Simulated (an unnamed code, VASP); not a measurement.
**Two plane-wave programs on Cl**

File POSCAR:

```
Cl
1.0
    3.2930622002     -2.0072451654      0.0000000000
    3.2930622002      2.0072451654      0.0000000000
    0.0000000000      0.0000000000      8.1465600416
Cl
4
Direct
    0.8755994441      0.1244005559      0.6075399435
    0.1244005559      0.8755994441      0.3924600565
    0.6244005559      0.3755994441      0.1075399435
    0.3755994441      0.6244005559      0.8924600565
```

The input INCAR.step1:

```
PREC = Accurate
ENCUT = 520
ISMEAR = 0
SIGMA = 0.01
LREAL = F
LASPH = T
NELM = 60
NBANDS = 22
GGA = PE
ALGO = Normal
EDIFF = 1E-4
LWAVE = T
LCHARG = F
```

File INCAR.step2:

```
PREC = Accurate
ENCUT = 520
EDIFF = 1E-6
ISMEAR = 0
SIGMA = 0.01
LREAL = F
LASPH = T
NELM = 60
ALGO = Normal
ISIF = 2
LWAVE = F
LCHARG = F
METAGGA = R2SCAN
LMIXTAU = T
NBANDS = 22
ISTART = 1
```

File KPOINTS:

```
Automatic mesh
0
Gamma
  8 8 4
```

Input for the unnamed code:

```yaml
crystal:
  lattice:
    - [3.2930622002, -2.0072451654, 0.0]
    - [3.2930622002, 2.0072451654, 0.0]
    - [0.0, 0.0, 8.1465600416]
  atoms:
    - { symbol: Cl, position: [0.8755994441, 0.1244005559, 0.6075399435] }
    - { symbol: Cl, position: [0.1244005559, 0.8755994441, 0.3924600565] }
    - { symbol: Cl, position: [0.6244005559, 0.3755994441, 0.1075399435] }
    - { symbol: Cl, position: [0.3755994441, 0.6244005559, 0.8924600565] }
kpoints:
  mp_grid: { grid: [8, 8, 4] }
  band_path:
    path:
      - [0.0, 0.0, 0.0]
      - [0.5, 0.5, 0.0]
      - [0.3531276074, 0.6468723926, 0.0]
      - [-0.3531276074, 0.3531276074, 0.0]
      - [0.0, 0.0, 0.5]
      - [-0.3531276074, 0.3531276074, 0.5]
      - [0.3531276074, 0.6468723926, 0.5]
      - [0.5, 0.5, 0.5]
      - [0.0, 0.5, 0.0]
    npoints: 1
hamiltonian:
  xc: r2scan
scf:
  occupations: { method: fixed }
  n_extra_bands: 5
output:
  forces: true
  stress: true
  eigenvalues: true
```

Change from the starting cell: uniaxial_x strain +5.4%.

Alike in both runs: task single point; functional r2SCAN; k mesh 8 × 8 × 4; no spin polarisation.

|  | VASP | unnamed code |
| --- | --- | --- |
| version | VASP 6.6.1 | unnamed code |
| potentials or method | VASP PAW PBE potentials, release 64 (Cl) | plane waves, PAW |
| plane-wave cutoff (eV) | 520 | 500 |
| occupations | gaussian, width 0.01 eV | fixed |
| valence electrons in the cell | 28 | 28 |

```tsv
	VASP	unnamed code	unnamed code less VASP
gap on the k mesh at the Fermi level (eV)	2.61	2.58	-0.029
pressure (GPa)	-0.1	0.4	+0.46
traceless stress, the component that is largest in VASP (GPa)	-0.27	0.19	+0.459
rms of the force components (eV/Å)	0.131	0.023	-0.1079
```

VASP's potentials were made for PBE, not for r2SCAN. Atom by atom the forces differ by 0.108 eV/Å (rms over components).

Time and hardware:

- unnamed code: 4.9 s of wall time on 4 threads of an Intel Xeon Platinum 8259CL (Skylake/Cascade Lake), started by `dft run input.yaml --threads 4 --pin off --max-ram 5529MiB --backend cpu --events-out ev --progress --plain --runs-dir out`.

Each run was timed once on a shared host, so it is rough. A run may also have computed things that aren't shown. The unnamed code was a development build.
